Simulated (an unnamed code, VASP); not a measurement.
One calculation of ZnO, two programs

INCAR

```
SYSTEM = ZnO
PREC = Accurate
ENCUT = 520
EDIFF = 1E-6
ISMEAR = 0
SIGMA = 0.02
LREAL = .FALSE.
LASPH = .TRUE.
NELM = 120
ALGO = Normal
ISIF = 2
LWAVE = .FALSE.
LCHARG = .FALSE.
LDIPOL = .TRUE.
IDIPOL = 3
DIPOL = 0.5 0.5 0.500
GGA = PE
IVDW = 12
NBANDS = 26
GGA_COMPAT = .FALSE.
NELMDL = -8
```

The input KPOINTS:

```
Automatic mesh
0
G
  12 12 1
  0 0 0
```

POSCAR

```
ZnO
1.0
    3.2709157663      0.0000000000      0.0000000000
   -1.6354578832      2.8326961472      0.0000000000
    0.0000000000      0.0000000000     32.6000000000
Zn O
2 2
Direct
    0.3333333334      0.6666666667      0.4516856719
    0.1666666666      0.3333333333      0.5483143281
    0.6656884800      0.3313769601      0.4505084702
    0.8343115200      0.6686230399      0.5494915298
```

Input for the unnamed code:

```yaml
crystal:
  lattice:
    - [3.2709157663, 0.0, 0.0]
    - [-1.6354578832, 2.8326961472, 0.0]
    - [0.0, 0.0, 32.6]
  atoms:
    - { symbol: Zn, position: [0.3333333334, 0.6666666667, 0.4516856719] }
    - { symbol: O, position: [0.66568848, 0.3313769601, 0.4505084702] }
    - { symbol: Zn, position: [0.1666666666, 0.3333333333, 0.5483143281] }
    - { symbol: O, position: [0.83431152, 0.6686230399, 0.5494915298] }
  periodic: [true, true, false]
basis:
  ecutwfc: 420
kpoints:
  mp_grid: { grid: [12, 12, 1] }
hamiltonian:
  xc: pbe
  dispersion: d3bj
scf:
  occupations: { method: gaussian, width: 0.02 }
  n_extra_bands: 2
output:
  forces: true
  eigenvalues: true
  stress: true
```

Alike in both runs: task single point; functional PBE; dispersion D3(BJ); k mesh 12 × 12 × 1; occupations gaussian, width 0.02 eV; no spin polarisation.

```csv
,VASP,unnamed code
version,VASP 6.6.1,unnamed code
potentials or method,"VASP PAW PBE potentials, release 64 (Zn, O)","scalar-relativistic, plane waves, PAW"
plane-wave cutoff (eV),520,420
valence electrons in the cell,36,36
```

```csv
,VASP,unnamed code,unnamed code less VASP
gap on the k mesh at the Fermi level (eV),1.17,1.17,-0.002
rms of the force components (eV/Å),0.017,0.015,-0.0020
```

Cost of the runs:

- unnamed code: 48 s of wall time on 1 thread of an Intel Xeon at 2.5 GHz (Skylake/Cascade Lake), started by `dft run input.yaml --threads 1 --pin off --max-ram 2560MiB --backend cpu --events-out ev --progress --plain --runs-dir out`.

Each run was timed once on a shared host, so it is rough. A time includes anything else that the run computed. The unnamed code was a development build. These times show the scale of the cost.
